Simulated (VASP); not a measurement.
A run of VASP 6.6.1 is set up as follows.

Contents of INCAR:

```
SYSTEM = TaN
PREC = Accurate
ENCUT = 520
EDIFF = 1E-6
ISMEAR = 0
SIGMA = 0.1
LREAL = .FALSE.
LASPH = .TRUE.
NELM = 120
ALGO = Normal
ISIF = 2
LWAVE = .FALSE.
LCHARG = .FALSE.
LDIPOL = .TRUE.
IDIPOL = 3
DIPOL = 0.5 0.5 0.500
GGA = PE
ISYM = 0
NBANDS = 60
GGA_COMPAT = .FALSE.
NELMDL = -8
```

The input KPOINTS:

```
Automatic mesh
0
G
  12 9 1
  0 0 0
```

File POSCAR:

```
TaN
1.0
    2.9501846799      0.0000000000      0.0000000000
   -1.4750923400      3.8632593092      0.0000000000
    0.0000000000      0.0000000000     24.9014904014
Ta N
6 6
Direct
    0.4317139151      0.8633982091      0.3026540216
    0.1499005768      0.2998046958      0.3779593473
    0.8695998975      0.7392762986      0.4553061494
    0.5880579262      0.1761978212      0.5321797251
    0.3081990128      0.6165135224      0.6096184440
    0.0179229604      0.0354496921      0.6852609324
    0.7116509593      0.4234306250      0.3160314137
    0.4351031386      0.8701966007      0.3901710382
    0.1555430353      0.3111704598      0.4679867092
    0.8751723950      0.7504320289      0.5448991927
    0.5937187801      0.1875551025      0.6221413872
    0.3295635125      0.6588671630      0.6957916391
```

Potentials or basis: VASP PAW PBE potentials, release 64 (Ta_pv, N).

Command:

```console
$ cat potpaw_PBE.64/Ta_pv/POTCAR potpaw_PBE.64/N/POTCAR > POTCAR
$ mpirun -np 1 vasp_std > vasp.out
```

What does it give for the band gap on the k mesh?

Zero (bands 48 and 49 overlap by 0.49 eV).

What does it give for the largest force?

0.060 eV/Å.

Forces in eV/Å, atoms in the order of the input:
```
Ta   0.000  0.007 -0.029
Ta   0.000 -0.003  0.003
Ta   0.000  0.000  0.000
Ta   0.000  0.001  0.005
Ta   0.000 -0.009 -0.008
Ta   0.000  0.029  0.028
N    0.000  0.001 -0.028
N    0.000 -0.001 -0.004
N    0.000 -0.002  0.000
N    0.000  0.010 -0.005
N    0.000  0.008 -0.006
N    0.000 -0.041  0.043
```

Caveat: spin-orbit coupling is left out, which moves the levels of the heavy elements.

Cost: the PBE single point behind this (12 atoms in its input) took 68 min on one MPI rank of Intel Xeon 6975P-C (Granite Rapids). The host was shared, so the time is rough.
